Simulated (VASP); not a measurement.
A run of VASP 6.6.1:

File INCAR:

```
PREC = Accurate
ENCUT = 600
EDIFF = 1E-8
ISMEAR = -1
SIGMA = 0.15
LREAL = False
LASPH = True
NELM = 80
ALGO = Normal
ISIF = 3
LWAVE = False
LCHARG = False
NBANDS = 18
IBRION = 6
NFREE = 2
POTIM = 0.015
NSW = 1
```

Contents of KPOINTS:

```
Automatic mesh
0
Gamma
  12 12 12
```

The input POSCAR:

```
TiAl3
1.0
    3.7324236050      0.0000000000      0.0000000000
    0.0000000000      3.7324236050      0.0000000000
    0.0000000000      0.0000000000      3.7324236050
Ti Al
1 3
Direct
    0.0000000000      0.0000000000      0.0000000000
    0.5000000000      0.5000000000      0.0000000000
    0.5000000000      0.0000000000      0.5000000000
    0.0000000000      0.5000000000      0.5000000000
```

Potentials or basis: VASP PAW LDA potentials, release 64 (Ti_sv, Al).

Run with:

```bash
$ cat potpaw_LDA.64/Ti_sv/POTCAR potpaw_LDA.64/Al/POTCAR > POTCAR
$ mpirun -np 1 vasp_std > vasp.out
```

Hardware: 1 thread of Oxide Virtual Turin-like Processor, with other jobs on the host.

Q: How long does it take, and how much memory?

A: Wall time 58 min on 1 thread of Oxide Virtual Turin-like Processor (shared host), peak memory 0.86 GiB. Counts: scf iterations 199, k points 84.
